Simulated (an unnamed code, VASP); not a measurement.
## CaF2 in VASP and in the unnamed code

The input INCAR:

```
  PREC = Accurate
  ENCUT = 600
  EDIFF = 1E-6
  ISMEAR = -1
  SIGMA = 0.05
  LREAL = F
  LASPH = T
  NELM = 120
  ALGO = Normal
  ISIF = 2
  LWAVE = F
  LCHARG = F
  NBANDS = 19
  GGA_COMPAT = F
```

The input KPOINTS:

```
Automatic mesh
0
Gamma
  7 7 9
```

POSCAR

```
CaF2
1.0
    3.7989151453      0.0000000000      0.0000000000
    0.0000000000      3.7989151453      0.0000000000
    0.0000000000      0.0000000000      3.0626734829
Ca F
1 2
Direct
    0.0000000000      0.0000000000      0.5000000000
    0.5000000000      0.0000000000      0.0000000000
    0.0000000000      0.5000000000      0.0000000000
```

input.yaml

```yaml
crystal:
  lattice:
    - [3.7989151453, 0.0, 0.0]
    - [0.0, 3.7989151453, 0.0]
    - [0.0, 0.0, 3.0626734829]
  atoms:
    - { symbol: Ca, position: [0.0, 0.0, 0.5] }
    - { symbol: F, position: [0.5, 0.0, 0.0] }
    - { symbol: F, position: [0.0, 0.5, 0.0] }
hamiltonian:
  xc: lda
  pseudopotentials: { kind: paw }
kpoints:
  mp_grid: { grid: [7, 7, 9] }
scf:
  occupations: { method: fermi_dirac, width: 0.05 }
output:
  forces: true
  stress: true
  eigenvalues: true
  write_density: true
  write_potential: true
  elf: true
  volumetric_format: npy
```

Alike in both runs: task single point; functional LDA; k mesh 7 × 7 × 9; occupations fermi-dirac, width 0.05 eV; no spin polarisation.

|  | VASP | unnamed code |
| --- | --- | --- |
| version | VASP 6.6.1 | unnamed code |
| potentials or method | VASP PAW LDA potentials, release 64 (Ca_sv, F) | unnamed-code PAW |
| plane-wave cutoff (eV) | 600 | 420 |
| valence electrons in the cell | 24 | 24 |

```tsv
	VASP	unnamed code	unnamed code less VASP
gap on the k mesh at the Fermi level (eV)	4.94	4.96	+0.022
least direct gap on the mesh (eV)	5.46	5.49	+0.022
pressure (GPa)	-10.1	-10.2	-0.07
traceless stress, the component that is largest in VASP (GPa)	-0.45	-0.56	-0.112
```

LDA's correlation is that of Perdew and Zunger in VASP and of Perdew and Wang (1992) in the unnamed code.

Noted on the unnamed code's run: odd divisions of the mesh miss points on the zone boundary, where band edges often lie, so the gap on the mesh can be too wide.

How long it took:

|  | VASP | unnamed code |
| --- | --- | --- |
| wall time | not given | 2.2 s |
| run on | 1 core | 2 threads |
| processor | AMD EPYC 9R45 (Zen 5) | Intel Xeon at 2.7 GHz |
| launch command | `mpirun -np 1 vasp_std > vasp.out` | `dft run input.yaml --threads 2 --pin off --max-ram 5632MiB --backend cpu --events-out ev --progress --plain --runs-dir out` |

Each time is that of a single run on a shared host, so it is rough. A time includes anything else that the run computed. The unnamed code was a development build.
